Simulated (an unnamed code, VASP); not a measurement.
PCS4 in VASP and in the unnamed code

```
CELL_PARAMETERS angstrom
3.29013 0.00000 0.00000
0.00000 3.29013 0.00000
0.00000 0.00000 12.62148
ATOMIC_POSITIONS crystal
P 0.00000 0.00000 0.00000
C 0.50000 0.50000 0.50000
S 0.50000 0.50000 0.18097
S 0.00000 0.00000 0.65245
S 0.00000 0.00000 0.34755
S 0.50000 0.50000 0.81903
```

Change from the starting cell: species swapped into the Ti4CuAg type (P4/mmm, No. 123).

Alike in both runs: task relaxation of cell and atoms; functional PBE; dispersion D3(BJ); k mesh 6 × 6 × 2; occupations gaussian, width 0.1 eV; no spin polarisation.

|  | VASP | unnamed code |
| --- | --- | --- |
| version | VASP 6.6.1 | unnamed code |
| potentials or method | VASP PAW PBE potentials, release 64 (P, C, S), cutoff 600 eV | scalar-relativistic, plane waves, PAW |
| valence electrons in the cell | 33 | 33 |

The unnamed code gave:

* gap on the k mesh at the Fermi level, each at its own relaxed structure (eV): none
* relaxed volume (Å³/atom): 15.32
* relaxed cell length with the largest relative difference (Å): 3.027

Task: Which values does VASP return?

Result: gap on the k mesh at the Fermi level, each at its own relaxed structure (eV): none; relaxed volume (Å³/atom): 15.59; relaxed cell length with the largest relative difference (Å): 3.064.

A gap of «none» marks a metal or a gap that the smearing closes. The unnamed code's warnings: dispersion switch in reach, relaxed geometry near dispersion switch.

Noted on VASP's run: the volume moved by over 15 %.

How long it took:

- unnamed code: 60 s of wall time on 1 thread of an Intel Xeon at 2.7 GHz, started by `dft run input.yaml --threads 1 --pin off --max-ram 2560MiB --backend cpu --events-out ev --progress --plain --runs-dir out`.

Each time is that of a single run on a host shared with other jobs, which can slow it. The unnamed code's time covers its whole relaxation, of 12 steps. The unnamed code was a development build. These times show the scale of the cost.
